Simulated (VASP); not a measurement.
# V (Im-3m) in VASP: notebook

V is run at these levels: PBE+D3(BJ); tasks: single point.

All numbers are computed with VASP 6.6.1; they aren't measurements. Logs are shortened: lines on timing, memory, paths and dates and some standing lists are left out, and cuts for length are marked.

## 1. The cell of the first run

It takes space group Im-3m (No. 229, cubic). Conventional cell: a = 3.026 Å, b = 3.026 Å, c = 3.026 Å, α = 90.00°, β = 90.00°, γ = 90.00°. V (site symmetry m-3m) has 14 V at 2.62 to 3.03 Å within 3.5 Å.

## 2. Single point, PBE+D3(BJ)

Input file INCAR:

```
ALGO = Normal
EDIFF = 1E-6
ENCUT = 500
GGA = PE
GGA_COMPAT = False
ISIF = 2
ISMEAR = 0
IVDW = 12
LASPH = True
LCHARG = False
LREAL = False
LWAVE = False
NBANDS = 12
NELM = 120
PREC = Accurate
SIGMA = 0.1
```

Input file KPOINTS:

```
k-points
0
Gamma
  8 8 8
```

Input file POSCAR:

```
V
1.0
   -1.5130000000      1.5130000000      1.5130000000
    1.5130000000     -1.5130000000      1.5130000000
    1.5130000000      1.5130000000     -1.5130000000
V
1
Direct
    0.0000000000      0.0000000000      0.0000000000
```

Potentials or basis: VASP PAW PBE potentials, release 64 (V_sv).

Command:

```
cat potpaw_PBE.64/V_sv/POTCAR > POTCAR
mpirun -np 1 vasp_std > vasp.out
```

OUTCAR:

```text
EDIFF = 1E-6
   ENCUT = 500
   GGA = PE
   ISIF = 2
   ISMEAR = 0
   IVDW = 12
   LASPH = True
   LREAL = False
   NELM = 120
   PREC = Accurate
 IVDW          = 12

 ion  position               nearest neighbor table
   1  0.000  0.000  0.000-

  LATTYP: Found a body centered cubic cell.
 ALAT       =     3.0260000000

  Lattice vectors:

 A1 = (  -1.5130000000,   1.5130000000,   1.5130000000)
 A2 = (   1.5130000000,  -1.5130000000,   1.5130000000)
 A3 = (   1.5130000000,   1.5130000000,  -1.5130000000)

Analysis of symmetry for initial positions (statically):
=====================================================================
 Subroutine PRICEL returns:
 Original cell was already a primitive cell.

 Routine SETGRP: Setting up the symmetry group for a
 body centered cubic supercell.

 Subroutine GETGRP returns: Found 48 space group operations
 (whereof 48 operations were pure point group operations)
 out of a pool of 48 trial point group operations.

The static configuration has the point symmetry O_h .

Analysis of symmetry for dynamics (positions and initial velocities):
=====================================================================
 Subroutine PRICEL returns:
 Original cell was already a primitive cell.

 Routine SETGRP: Setting up the symmetry group for a
 body centered cubic supercell.

 Subroutine GETGRP returns: Found 48 space group operations
 (whereof 48 operations were pure point group operations)
 out of a pool of 48 trial point group operations.

The dynamic configuration has the point symmetry O_h .

 Subroutine INISYM returns: Found 48 space group operations
 (whereof 48 operations are pure point group operations),
 and found     1 'primitive' translations

----------------------------------------------------------------------------------------

                                     Primitive cell

  volume of cell :      13.8541

  direct lattice vectors                    reciprocal lattice vectors
    -1.513000000  1.513000000  1.513000000     0.000000000  0.330469266  0.330469266
     1.513000000 -1.513000000  1.513000000     0.330469266  0.000000000  0.330469266
     1.513000000  1.513000000 -1.513000000     0.330469266  0.330469266  0.000000000

  length of vectors
     2.620592872  2.620592872  2.620592872     0.467354118  0.467354118  0.467354118

  position of ions in fractional coordinates (direct lattice)
     0.000000000  0.000000000  0.000000000

  ion indices of the primitive-cell ions
   primitive index   ion index
                 1           1

----------------------------------------------------------------------------------------

 KPOINTS: k-points

Automatic generation of k-mesh.
 Grid dimensions read from file:
 generate k-points for:    8    8    8

 Generating k-lattice:

  Cartesian coordinates                     Fractional coordinates (reciprocal lattice)
     0.000000000  0.041308658  0.041308658     0.125000000  0.000000000  0.000000000
     0.041308658  0.000000000  0.041308658     0.000000000  0.125000000  0.000000000
     0.041308658  0.041308658  0.000000000     0.000000000  0.000000000  0.125000000

  Length of vectors
     0.058419265  0.058419265  0.058419265

  Shift w.r.t. Gamma in fractional coordinates (k-lattice)
     0.000000000  0.000000000  0.000000000

 Subroutine IBZKPT returns following result:
 ===========================================

 Found     29 irreducible k-points:

 Following reciprocal coordinates:
            Coordinates               Weight
  0.000000  0.000000  0.000000      1.000000
  0.125000  0.000000  0.000000     12.000000
  0.250000  0.000000  0.000000     12.000000
  0.375000  0.000000  0.000000     12.000000
  0.500000  0.000000  0.000000      6.000000
  0.125000  0.125000  0.000000     24.000000
[... 16 lines left out ...]
 -0.250000  0.250000  0.250000      6.000000
 -0.375000  0.375000  0.250000     24.000000
 [... further k-points ...]
   k-points           NKPTS =     29   k-points in BZ     NKDIM =     29   number of bands    NBANDS=     12
   number of dos      NEDOS =    301   number of ions     NIONS =      1
   total plane-waves  NPLWV =   8000
   dimension x,y,z NGX =    20 NGY =   20 NGZ =   20
   dimension x,y,z NGXF=    40 NGYF=   40 NGZF=   40
   ions per type =               1
   NGX,Y,Z   is equivalent  to a cutoff of  12.69, 12.69, 12.69 a.u.
   NGXF,Y,Z  is equivalent  to a cutoff of  25.38, 25.38, 25.38 a.u.
 SYSTEM =  unknown system
   PREC   = accura    normal or accurate (medium, high low for compatibility)
   ISTART =      0    job   : 0-new  1-cont  2-samecut
   ICHARG =      2    charge: 1-file 2-atom 10-const
   ISPIN  =      1    spin polarized calculation?
   LNONCOLLINEAR =      F non collinear calculations
   LSORBIT =      F    spin-orbit coupling
   LASPH  =      T    aspherical Exc in radial PAW
   ENCUT  =  500.0 eV  36.75 Ry    6.06 a.u.   4.78  4.78  4.78*2*pi/ulx,y,z
   NELM   =    120;   NELMIN=  2; NELMDL= -5     # of ELM steps
   EDIFF  = 0.1E-05   stopping-criterion for ELM
   LREAL  =      F    real-space projection
[... 7 lines left out ...]
   TEBEG  =    0.0;   TEEND  =   0.0 temperature during run
   PSTRESS=    0.0 pullay stress
   NELECT =      13.0000    total number of electrons
   NUPDOWN=      -1.0000    fix difference up-down
   EMIN   =  10.00;   EMAX   =-10.00  energy-range for DOS
   EFERMI =   0.00;   METHOD = LEGACY
   ISMEAR =     0;   SIGMA  =   0.10  broadening in eV -4-tet -1-fermi 0-gaus
   EFERMI_NEDOS =   21; number of points for ismear=-14 and -15
   IALGO  =     38    algorithm
   IMIX   =      4    mixing-type and parameters
     AMIX     =   0.40;   BMIX     =  1.00
     AMIX_MAG =   1.60;   BMIX_MAG =  1.00
  volume/ion in A,a.u.               =      13.85        93.49
  Fermi-wavevector in a.u.,A,eV,Ry     =   1.602742  3.028744 34.950411  2.568783
  Thomas-Fermi vector in A             =   2.699515
   LORBIT       =      0    0 simple, 1 ext, 2 COOP (PROOUT), +10 PAW based schemes
   GGA     = PE    functional components
   LHFCALC =     F    Hartree Fock is set to
   AEXX    =    0.0000 exact exchange contribution
   IVDW    =    12    specifies the selected vdW correction
   LEPSILON=     F    determine dielectric tensor
   LRPA    =     F    only Hartree local field effects (RPA)
 non-spin polarized calculation
 Gauss-broadening in eV      SIGMA  =   0.10
  energy-cutoff  :      500.00
  volume of cell :       13.85
 maximum number of plane-waves:       370
   NGX =  9   NGY =  9   NGZ =  9

 number of electron      12.9999996 magnetization

 Free energy of the ion-electron system (eV)
  ---------------------------------------------------
  ext. energy  EPLUGINS =         0.00000000
  ---------------------------------------------------
  free energy    TOTEN  =        -9.00088099 eV

  energy without entropy =       -8.99000116  energy(sigma->0) =       -8.99544107

 E-fermi :   9.3904     XC(G=0): -12.7467

 val. band max:        9.3858073016   @ k =   0.5000   0.5000   0.1250
 cond. band min:       9.4113539314   @ k =  -0.2500   0.2500   0.1250
 fundamental gap:      0.0255466297
 Fermi energy:         9.3904233751

 k-point     1 :       0.0000    0.0000    0.0000
  band No.  band energies     occupation
      1     -54.3447      2.00000
      2     -27.6912      2.00000
      3     -27.6912      2.00000
      4     -27.6912      2.00000
      5       2.8386      2.00000
      6       9.7989      0.00000
      7       9.7989      0.00000
      8       9.7989      0.00000
      9      11.7418      0.00000
     10      11.7418      0.00000
     11      29.6237      0.00000
     12      29.6237      0.00000

 k-point     2 :       0.1250    0.0000    0.0000
  band No.  band energies     occupation
      1     -54.3191      2.00000
      2     -27.8164      2.00000
      3     -27.7297      2.00000
      4     -27.6919      2.00000
      5       3.4393      2.00000
      6       9.5540      0.02068
      7       9.7178      0.00000
      8      10.2239      0.00000
      9      11.5081      0.00000
     10      11.7615      0.00000
     11      28.4362      0.00000
     12      29.3583      0.00000

 k-point     3 :       0.2500    0.0000    0.0000
  band No.  band energies     occupation
      1     -54.2568      2.00000
      2     -28.1120      2.00000
      3     -27.8219      2.00000
      4     -27.6940      2.00000
      5       4.9494      2.00000
      6       9.0058      2.00000
      7       9.3711      1.21561
      8      11.3565      0.00000
      9      11.4265      0.00000
     10      11.8495      0.00000
     11      25.1392      0.00000
     12      27.6770      0.00000
[... 286 lines left out ...]
 k-point    23 :      -0.2500    0.2500    0.2500
  band No.  band energies     occupation
      1     -54.1821      2.00000
      2     -28.1282      2.00000
      3     -27.9649      2.00000
      4     -27.9649      2.00000
      5       6.4759      2.00000
      6       8.8717      2.00000
      7      10.2145      0.00000
      8      10.2145      0.00000
      9      11.2973      0.00000
     10      12.8659      0.00000
     11      26.3316      0.00000
     12      26.5885      0.00000

 k-point    24 :      -0.3750    0.3750    0.2500
  band No.  band energies     occupation
      1     -54.1287      2.00000
      2     -28.2993      2.00000
      3     -28.0642      2.00000
      4     -27.9896      2.00000
      5       7.2028      2.00000
      6       7.9749      2.00000
      7      10.2286      0.00000
      8      10.7986      0.00000
      9      12.4444      0.00000
     10      14.1955      0.00000
     11      22.1679      0.00000
     12      24.3954      0.00000

 [... further k-points ...]

------------------------ aborting loop because EDIFF is reached ----------------------------------------

 Edisp (eV)   -0.65947

 E8    (eV) :    -0.3082

  FORCE on cell =-STRESS in cart. coord.  units (eV):
  Direction    XX          YY          ZZ          XY          YZ          ZX
  --------------------------------------------------------------------------------------
  -------------------------------------------------------------------------------------
  Total      -1.20500    -1.20500    -1.20500     0.00000     0.00000    -0.00000
  in kB    -139.35398  -139.35398  -139.35398     0.00000     0.00000    -0.00000
  external pressure =     -139.35 kB  Pullay stress =        0.00 kB

 VOLUME and BASIS-vectors are now :
 -----------------------------------------------------------------------------
  energy-cutoff  :      500.00
  volume of cell :       13.85
      direct lattice vectors                 reciprocal lattice vectors
    -1.513000000  1.513000000  1.513000000     0.000000000  0.330469266  0.330469266
     1.513000000 -1.513000000  1.513000000     0.330469266  0.000000000  0.330469266
     1.513000000  1.513000000 -1.513000000     0.330469266  0.330469266  0.000000000

 POSITION                                       TOTAL-FORCE (eV/Angst)
 -----------------------------------------------------------------------------------
      0.00000      0.00000      0.00000         0.000000     -0.000000     -0.000000
 -----------------------------------------------------------------------------------
    total drift:                                0.000000     -0.000000      0.000000

  FREE ENERGIE OF THE ION-ELECTRON SYSTEM (eV)
  ---------------------------------------------------
  free  energy   TOTEN  =        -9.6603506900 eV

  energy  without entropy=       -9.6494708599  energy(sigma->0) =       -9.65491077
```

Wall time 7.7 s (1 thread of Intel Xeon (Emerald Rapids), shared host); peak memory 0.13 GiB.

Results:

| Quantity | Value |
| --- | --- |
| Free energy | -9.6604 eV |
| Pressure | -13.9 GPa |
| Band gap on the k mesh | zero (an odd number of electrons rules out a gap without spin polarisation) |
| Dispersion energy per atom | -0.659 eV |

Caveat: the k points lie up to 0.37 Å⁻¹ apart, too coarse for converged energies and pressures of a metal.

## 3. Single point, PBE+D3(BJ)

This run uses another cell than the first one, of 12.95 Å³/atom.

Input file INCAR:

```
SYSTEM = V
PREC = Accurate
ENCUT = 500
EDIFF = 1E-6
ISMEAR = 0
SIGMA = 0.1
LREAL = .FALSE.
LASPH = .TRUE.
NELM = 120
ALGO = Normal
ISIF = 2
LWAVE = .FALSE.
LCHARG = .FALSE.
GGA = PE
IVDW = 12
NBANDS = 12
GGA_COMPAT = .FALSE.
```

Input file KPOINTS:

```
Automatic mesh
0
G
  10 10 10
  0 0 0
```

Input file POSCAR:

```
V
1.0
   -1.4791680733      1.4791680733      1.4791680733
    1.4791680733     -1.4791680733      1.4791680733
    1.4791680733      1.4791680733     -1.4791680733
V
1
Direct
    0.0000000000      0.0000000000      0.0000000000
```

Potentials or basis: VASP PAW PBE potentials, release 64 (V_sv).

Command:

```
cat potpaw_PBE.64/V_sv/POTCAR > POTCAR
mpirun -np 1 vasp_std > vasp.out
```

Run time: 7.8 s. Hardware: 1 thread of Intel Xeon 8481C, shared host; peak memory 0.13 GiB.

Results (log left out):

```yaml
Free_energy: -9.6864 eV
Pressure: -0.1 GPa
Band_gap_on_the_k_mesh: zero (an odd number of electrons rules out a gap without spin polarisation)
Dispersion_energy_per_atom: -0.708 eV
```

Levels at points of the mesh, in eV from the Fermi level:
```
           k point  band 3  band 4  band 5  band 6  band 7  band 8  band 9  band 10
(0.00, 0.00, 0.00)  -36.95  -36.95   -6.66    0.39    0.39    0.39    2.50     2.50
(0.50, 0.00, 0.00)  -37.26  -36.96   -3.32   -1.23    1.79    2.51    2.89     4.30
(0.50, 0.50, 0.50)  -37.64  -37.64   -3.19   -3.19    3.88    3.88    3.88    10.59
```

The gap in the log of VASP goes by the Fermi energy; the results here count the filled bands.